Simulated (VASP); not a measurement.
Set up this calculation in VASP 6.6.1, as the native input.

```yaml
Task: single point
Functional: PBE
Potentials_or_basis: VASP PAW PBE potentials, release 64 (Mn_pv)
Cutoff: 520 eV
k_mesh: 12 × 12 × 6
Occupations: gaussian, width 0.1 eV
Spin: no spin polarisation
Dipole_correction: no
Further_INCAR_settings: ALGO = Normal; EDIFF = 1e-06; NBANDS = 20
```

The structure of Mn lies in POSCAR:

```
Mn
1.0
    2.4791501079      0.0000000000      0.0000000000
   -1.2395750539      2.1470069732      0.0000000000
    0.0000000000      0.0000000000      4.0253555608
Mn
2
Direct
    0.3333333333      0.6666666667      0.2500000000
    0.6666666667      0.3333333333      0.7500000000
```

These files were run (other wordings do the same):

INCAR

```
SYSTEM = Mn
ALGO = Normal
EDIFF = 1E-6
ENCUT = 520
GGA = PE
ISIF = 2
ISMEAR = 0
LASPH = .TRUE.
LCHARG = .FALSE.
LREAL = .FALSE.
LWAVE = .FALSE.
NBANDS = 20
NELM = 80
PREC = Accurate
SIGMA = 0.1
```

KPOINTS

```
k-points
0
G
  12 12 6
  0 0 0
```

Potentials or basis: VASP PAW PBE potentials, release 64 (Mn_pv).

The run is started by

```bash
$ cat potpaw_PBE.64/Mn_pv/POTCAR > POTCAR
$ mpirun -np 1 vasp_std > vasp.out
```

It gave:

```yaml
Pressure: -0.2 GPa
Band_gap_on_the_k_mesh: zero (band 13 reaches 11.39 eV, above the bottom of band 14 at 9.38 eV)
```

Caveat: the run has no spin polarisation.

Wall time 14 s on 1 thread of AMD EPYC 9R45 (Zen 5) (shared host), peak memory 0.11 GiB.
